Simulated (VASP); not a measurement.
# Ga2O3 (C2/m) in VASP: settings compared

Ga2O3 is run at these levels: RPBE, PBE+D4, r2SCAN, r2SCAN+rVV10; tasks: single point.

Everything below comes from runs of VASP 6.6.1. Logs are shortened: lines on timing, memory, paths and dates and some standing lists are left out, and cuts for length are marked.

## Step 1: The cell of the first run

The structure is monoclinic, space group C2/m (No. 12). The conventional cell has a = 12.595 Å, b = 3.109 Å, c = 5.929 Å, α = 90.00°, β = 103.69°, γ = 90.00°. Within 2.6 Å of Ga (site symmetry m) lie 6 O at 1.98 to 2.13 Å. Within 2.5 Å of Ga (site symmetry m) lie 4 O at 1.87 to 1.91 Å. O (site symmetry m) has 3 Ga at 1.87 to 1.99 Å within 2.5 Å. O (site symmetry m) has 4 Ga at 1.91 to 2.13 Å within 2.5 Å. Within 2.5 Å of O (site symmetry m) lie 3 Ga at 1.87 to 1.98 Å.

## Step 2: Single point, RPBE

File INCAR:

```
SYSTEM = Ga2O3
PREC = Accurate ; ENCUT = 520
EDIFF = 1E-6 ; ISMEAR = -1
SIGMA = 0.05 ; LREAL = .False.
LASPH = .True. ; NELM = 100
ALGO = Normal ; ISIF = 2
LWAVE = .False. ; LCHARG = .False.
GGA = RP ; NBANDS = 55
```

File KPOINTS:

```
regular mesh
0
Gamma
  9 9 5
  0 0 0
```

File POSCAR:

```
Ga2O3
1.0
    6.2974641826     -1.5544410126      0.0143374733
    6.2974641826      1.5544410126      0.0143374733
   -1.4159972703      0.0000000000      5.7573469998
Ga O
4 6
Direct
    0.3417083687      0.3417083687      0.6857020980
    0.6582916313      0.6582916313      0.3142979020
    0.9104703923      0.9104703923      0.2053185707
    0.0895296077      0.0895296077      0.7946814293
    0.5042488692      0.5042488692      0.7429525317
    0.4957511308      0.4957511308      0.2570474683
    0.8260208470      0.8260208470      0.4344552771
    0.1739791530      0.1739791530      0.5655447229
    0.8377002707      0.8377002707      0.8907505943
    0.1622997293      0.1622997293      0.1092494057
```

Potentials or basis: VASP PAW PBE potentials, release 64 (Ga_d, O).

The run is started by

```console
$ cat potpaw_PBE.64/Ga_d/POTCAR potpaw_PBE.64/O/POTCAR > POTCAR
$ mpirun -np 1 vasp_std > vasp.out
```

OUTCAR:

```text
SYSTEM = Ga2O3
   PREC = Accurate
   ENCUT = 520
   EDIFF = 1E-6
   ISMEAR = -1
   LREAL = .False.
   LASPH = .True.
   NELM = 100
   ISIF = 2
   GGA = RP

 ion  position               nearest neighbor table
   1  0.342  0.342  0.686-   9 1.98   9 1.98   5 1.99   8 2.06   7 2.13   7 2.13
   2  0.658  0.658  0.314-  10 1.98  10 1.98   6 1.99   7 2.06   8 2.13   8 2.13
   3  0.910  0.910  0.205-   6 1.87   6 1.87   9 1.87   7 1.91
   4  0.090  0.090  0.795-   5 1.87   5 1.87  10 1.87   8 1.91
   5  0.504  0.504  0.743-   4 1.87   4 1.87   1 1.99
   6  0.496  0.496  0.257-   3 1.87   3 1.87   2 1.99
   7  0.826  0.826  0.434-   3 1.91   2 2.06   1 2.13   1 2.13
   8  0.174  0.174  0.566-   4 1.91   1 2.06   2 2.13   2 2.13
   9  0.838  0.838  0.891-   3 1.87   1 1.98   1 1.98
  10  0.162  0.162  0.109-   4 1.87   2 1.98   2 1.98

  LATTYP: Found a base centered monoclinic cell.
 ALAT       =    12.5949610074
 B/A-ratio  =     0.2468353831
 C/A-ratio  =     0.4707374662
 COS(beta)  =    -0.2366174348

  Lattice vectors:

 A1 = (   6.2974641826,  -1.5544410126,   0.0143374733)
 A2 = (   6.2974641826,   1.5544410126,   0.0143374733)
 A3 = (  -1.4159972703,   0.0000000000,   5.7573469998)

Analysis of symmetry for initial positions (statically):
=====================================================================
 Subroutine PRICEL returns:
 Original cell was already a primitive cell.

 Routine SETGRP: Setting up the symmetry group for a
 base centered monoclinic supercell.

 Subroutine GETGRP returns: Found  4 space group operations
 (whereof  4 operations were pure point group operations)
 out of a pool of  4 trial point group operations.

The static configuration has the point symmetry C_2h.

Analysis of symmetry for dynamics (positions and initial velocities):
=====================================================================
 Subroutine PRICEL returns:
 Original cell was already a primitive cell.

 Routine SETGRP: Setting up the symmetry group for a
 base centered monoclinic supercell.

 Subroutine GETGRP returns: Found  4 space group operations
 (whereof  4 operations were pure point group operations)
 out of a pool of  4 trial point group operations.

The dynamic configuration has the point symmetry C_2h.

 Subroutine INISYM returns: Found  4 space group operations
 (whereof  4 operations are pure point group operations),
 and found     1 'primitive' translations

----------------------------------------------------------------------------------------

                                     Primitive cell

  volume of cell :     112.7809

  direct lattice vectors                    reciprocal lattice vectors
     6.297464183 -1.554441013  0.014337473     0.079352604 -0.321659038  0.019516467
     6.297464183  1.554441013  0.014337473     0.079352604  0.321659038  0.019516467
    -1.415997270  0.000000000  5.757347000    -0.000395222  0.000000000  0.173593908

  length of vectors
     6.486489617  6.486489617  5.928920032     0.331876882  0.331876882  0.173594358

  position of ions in fractional coordinates (direct lattice)
     0.341708369  0.341708369  0.685702098
     0.658291631  0.658291631  0.314297902
     0.910470392  0.910470392  0.205318571
     0.089529608  0.089529608  0.794681429
     0.504248869  0.504248869  0.742952532
     0.495751131  0.495751131  0.257047468
     0.826020847  0.826020847  0.434455277
     0.173979153  0.173979153  0.565544723
     0.837700271  0.837700271  0.890750594
     0.162299729  0.162299729  0.109249406

  ion indices of the primitive-cell ions
   primitive index   ion index
                 1           1
                 2           2
                 3           3
                 4           4
                 5           5
                 6           6
                 7           7
                 8           8
                 9           9
                10          10

----------------------------------------------------------------------------------------

 KPOINTS: regular mesh

Automatic generation of k-mesh.
 Grid dimensions read from file:
 generate k-points for:    9    9    5

 Generating k-lattice:

  Cartesian coordinates                     Fractional coordinates (reciprocal lattice)
     0.008816956 -0.035739893  0.002168496     0.111111111  0.000000000  0.000000000
     0.008816956  0.035739893  0.002168496     0.000000000  0.111111111  0.000000000
    -0.000079044  0.000000000  0.034718782     0.000000000  0.000000000  0.200000000

  Length of vectors
     0.036875209  0.036875209  0.034718872

  Shift w.r.t. Gamma in fractional coordinates (k-lattice)
     0.000000000  0.000000000  0.000000000

 Subroutine IBZKPT returns following result:
 ===========================================

 Found    115 irreducible k-points:

 Following reciprocal coordinates:
            Coordinates               Weight
  0.000000  0.000000  0.000000      1.000000
  0.111111 -0.000000  0.000000      4.000000
  0.222222 -0.000000  0.000000      4.000000
  0.333333 -0.000000  0.000000      4.000000
  0.444444 -0.000000  0.000000      4.000000
  0.111111  0.111111  0.000000      2.000000
[... 16 lines left out ...]
 -0.333333  0.333333  0.000000      2.000000
  0.444444  0.444444  0.000000      2.000000
 [... further k-points ...]
   k-points           NKPTS =    115   k-points in BZ     NKDIM =    115   number of bands    NBANDS=     55
   number of dos      NEDOS =    301   number of ions     NIONS =     10
   total plane-waves  NPLWV = 110592
   dimension x,y,z NGX =    48 NGY =   48 NGZ =   48
   dimension x,y,z NGXF=    96 NGYF=   96 NGZF=   96
   ions per type =               4   6
   NGX,Y,Z   is equivalent  to a cutoff of  12.30, 12.30, 13.46 a.u.
   NGXF,Y,Z  is equivalent  to a cutoff of  24.60, 24.60, 26.92 a.u.
 SYSTEM =  Ga2O3
   PREC   = accura    normal or accurate (medium, high low for compatibility)
   ISTART =      0    job   : 0-new  1-cont  2-samecut
   ICHARG =      2    charge: 1-file 2-atom 10-const
   ISPIN  =      1    spin polarized calculation?
   LNONCOLLINEAR =      F non collinear calculations
   LSORBIT =      F    spin-orbit coupling
   LASPH  =      T    aspherical Exc in radial PAW
   ENCUT  =  520.0 eV  38.22 Ry    6.18 a.u.  12.06 12.06 11.02*2*pi/ulx,y,z
   NELM   =    100;   NELMIN=  2; NELMDL= -5     # of ELM steps
   EDIFF  = 0.1E-05   stopping-criterion for ELM
   LREAL  =      F    real-space projection
   EDIFFG = 0.1E-04   stopping-criterion for IOM
   NSW    =      0    number of steps for IOM
   IBRION =     -1    ionic relax: 0-MD 1-quasi-New 2-CG
   NFREE  =      0    steps in history (QN), initial steepest desc. (CG)
   ISIF   =      2    stress and relaxation
   ISYM   =      2    0-nonsym 1-usesym 2-fastsym
   POTIM  = 0.5000    time-step for ionic-motion
   TEBEG  =    0.0;   TEEND  =   0.0 temperature during run
   PSTRESS=    0.0 pullay stress
   NELECT =      88.0000    total number of electrons
   NUPDOWN=      -1.0000    fix difference up-down
   EMIN   =  10.00;   EMAX   =-10.00  energy-range for DOS
   EFERMI =   0.00;   METHOD = LEGACY
   ISMEAR =    -1;   SIGMA  =   0.05  broadening in eV -4-tet -1-fermi 0-gaus
   EFERMI_NEDOS =   21; number of points for ismear=-14 and -15
   IALGO  =     38    algorithm
   IMIX   =      4    mixing-type and parameters
     AMIX     =   0.40;   BMIX     =  1.00
     AMIX_MAG =   1.60;   BMIX_MAG =  1.00
  volume/ion in A,a.u.               =      11.28        76.11
  Fermi-wavevector in a.u.,A,eV,Ry     =   1.507153  2.848105 30.905756  2.271509
  Thomas-Fermi vector in A             =   2.617776
   LORBIT       =      0    0 simple, 1 ext, 2 COOP (PROOUT), +10 PAW based schemes
   GGA     = RP    functional components
   LHFCALC =     F    Hartree Fock is set to
   AEXX    =    0.0000 exact exchange contribution
   IVDW    =     0    specifies the selected vdW correction
   LEPSILON=     F    determine dielectric tensor
   LRPA    =     F    only Hartree local field effects (RPA)
 non-spin polarized calculation
  energy-cutoff  :      520.00
  volume of cell :      112.78
 maximum number of plane-waves:      3059
   NGX = 25   NGY = 25   NGZ = 23

 number of electron      87.9999993 magnetization

 Free energy of the ion-electron system (eV)
  ---------------------------------------------------
  ext. energy  EPLUGINS =         0.00000000
  ---------------------------------------------------
  free energy    TOTEN  =       -55.76249721 eV

  energy without entropy =      -55.76249721  energy(sigma->0) =      -55.76249721

 E-fermi :   4.3762     XC(G=0): -10.9434

 val. band max:        3.3271612479   @ k =  -0.4444   0.4444   0.4000
 cond. band min:       5.2108957452   @ k =   0.0000   0.0000   0.0000
 fundamental gap:      1.8837344973
 Fermi energy:         4.3761676656

 k-point     1 :       0.0000    0.0000    0.0000
  band No.  band energies     occupation
      1     -15.1693      2.00000
      2     -14.2046      2.00000
      3     -14.1671      2.00000
      4     -14.0669      2.00000
      5     -13.6489      2.00000
      6     -13.6454      2.00000
[... 47 lines left out ...]
     54      15.2542      0.00000
     55      15.3696      0.00000

 k-point     2 :       0.1111   -0.0000    0.0000
  band No.  band energies     occupation
      1     -15.0858      2.00000
      2     -14.1753      2.00000
      3     -14.1666      2.00000
      4     -14.0084      2.00000
      5     -13.6536      2.00000
      6     -13.6471      2.00000
[... 47 lines left out ...]
     54      14.5060      0.00000
     55      14.8396      0.00000
[... 1216 lines left out ...]
     54      14.2312      0.00000
     55      14.3820      0.00000

 k-point    24 :       0.4444    0.4444    0.0000
  band No.  band energies     occupation
      1     -14.8866      2.00000
      2     -14.7136      2.00000
      3     -14.1872      2.00000
      4     -13.8347      2.00000
      5     -13.6588      2.00000
      6     -13.6511      2.00000
[... 47 lines left out ...]
     54      15.0319      0.00000
     55      15.3344      0.00000

 [... further k-points ...]

------------------------ aborting loop because EDIFF is reached ----------------------------------------

  FORCE on cell =-STRESS in cart. coord.  units (eV):
  Direction    XX          YY          ZZ          XY          YZ          ZX
  --------------------------------------------------------------------------------------
  -------------------------------------------------------------------------------------
  Total        0.2979901      0.3365924      0.2541525      0.0000000      0.0000000      0.0250013
  in kB        4.2332800      4.7816680      3.6105172      0.0000000      0.0000000      0.3551705
  external PRESSURE =       4.2084884 kB  Pullay stress =       0.0000000 kB

 VOLUME and BASIS-vectors are now :
 -----------------------------------------------------------------------------
  energy-cutoff  :      520.00
  volume of cell :      112.78
      direct lattice vectors                 reciprocal lattice vectors
     6.297464183 -1.554441013  0.014337473     0.079352604 -0.321659038  0.019516467
     6.297464183  1.554441013  0.014337473     0.079352604  0.321659038  0.019516467
    -1.415997270  0.000000000  5.757347000    -0.000395222  0.000000000  0.173593908

 POSITION                                       TOTAL-FORCE (eV/Angst)
 -----------------------------------------------------------------------------------
      3.33284      0.00000      3.95762         0.011911      0.000000      0.016880
      7.84609      0.00000      1.82840        -0.011911      0.000000     -0.016880
     11.17658      0.00000      1.20820         0.004905      0.000000     -0.009682
      0.00235      0.00000      4.57782        -0.004905      0.000000      0.009682
      5.29896      0.00000      4.29189         0.017583      0.000000      0.000577
      5.87997      0.00000      1.49413        -0.017583      0.000000     -0.000577
      9.78849      0.00000      2.52500         0.022405      0.000000     -0.014787
      1.39045      0.00000      3.26103        -0.022405      0.000000      0.014787
      9.28947      0.00000      5.15238        -0.012172      0.000000      0.031538
      1.88946      0.00000      0.63364         0.012172      0.000000     -0.031538
 -----------------------------------------------------------------------------------
    total drift:                                0.000000      0.000000     -0.000000

  FREE ENERGIE OF THE ION-ELECTRON SYSTEM (eV)
  ---------------------------------------------------
  free  energy   TOTEN  =       -55.7624972149 eV

  energy  without entropy=      -55.7624972144  energy(sigma->0) =      -55.76249721
```

Run time: 21 min. Hardware: 1 thread of Intel Xeon Platinum 8488C (Sapphire Rapids), shared host; peak memory 0.66 GiB.

Results:

```yaml
Free_energy: -55.7625 eV
Pressure: 0.4 GPa
Largest_force: 0.034 eV/Å
Band_gap_on_the_k_mesh: 1.88 eV (least direct gap 1.90 eV)
```

Forces on the atoms (eV/Å):
```
Ga   0.012  0.000  0.017
Ga  -0.012  0.000 -0.017
Ga   0.005  0.000 -0.010
Ga  -0.005  0.000  0.010
O    0.018  0.000  0.001
O   -0.018  0.000 -0.001
O    0.022  0.000 -0.015
O   -0.022  0.000  0.015
O   -0.012  0.000  0.032
O    0.012  0.000 -0.032
```

Caveat: the PAW data sets were made with another functional, which shifts forces and pressure a little. Expect the measured gap to be larger: semilocal functionals such as RPBE lack the derivative discontinuity.

(Continued in part 2 of 2.)
